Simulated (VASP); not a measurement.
Runs of VASP 6.6.1 on AgI. The structure is that of space group F-43m (No. 216), or close to it. The cells are those of the table. 

| level | potentials or basis | cell | gap on the mesh (eV) | pressure (GPa) |
| --- | --- | --- | --- | --- |
| LDA | VASP PAW LDA potentials, release 64 (I, Ag) | a = 4.546 Å, angles 60.0°, 2 atoms | 1.09 | -1.4 |
| PBE | VASP PAW PBE potentials, release 64 (I, Ag) | a = 4.484 Å, angles 60.0°, 2 atoms | 1.34 | 4.9 |
| LDA | VASP PAW LDA potentials, release 64 (I, Ag) | a = 4.577 Å, angles 60.0°, 2 atoms | 1.09 | -2.1 |
| PBE | VASP PAW PBE potentials, release 64 (I, Ag) | a = 4.607 Å, angles 60.0°, 2 atoms | 1.34 | (a) |
| PBE | VASP PAW PBE potentials, release 64 (I, Ag) | a = 4.515 Å, angles 60.0°, 2 atoms | 1.34 | (b) |

Alike in all rows: task single point; no spin polarisation; k mesh 7 × 7 × 7; cutoff (eV) 500; smearing fermi-dirac 0.05 eV.

Fill in the values left out.

(a) 1.5; (b) 3.9.

Caveats: spin-orbit coupling is left out, which moves the levels of the heavy elements.

A k mesh can miss the band edges, and the runs leave out spin-orbit coupling on Ag, I.

Wall-clock times with 2 atoms in the input: LDA single point (2 runs), 21 s each on one MPI rank of Intel Xeon Platinum 8375C (Ice Lake); PBE single point (3 runs), 29 to 30 s each on one MPI rank of Intel Xeon 8259CL. Launch command: `mpirun -np 1 vasp_std > vasp.out`. This isn't a like-for-like benchmark. The hosts were shared with other jobs.
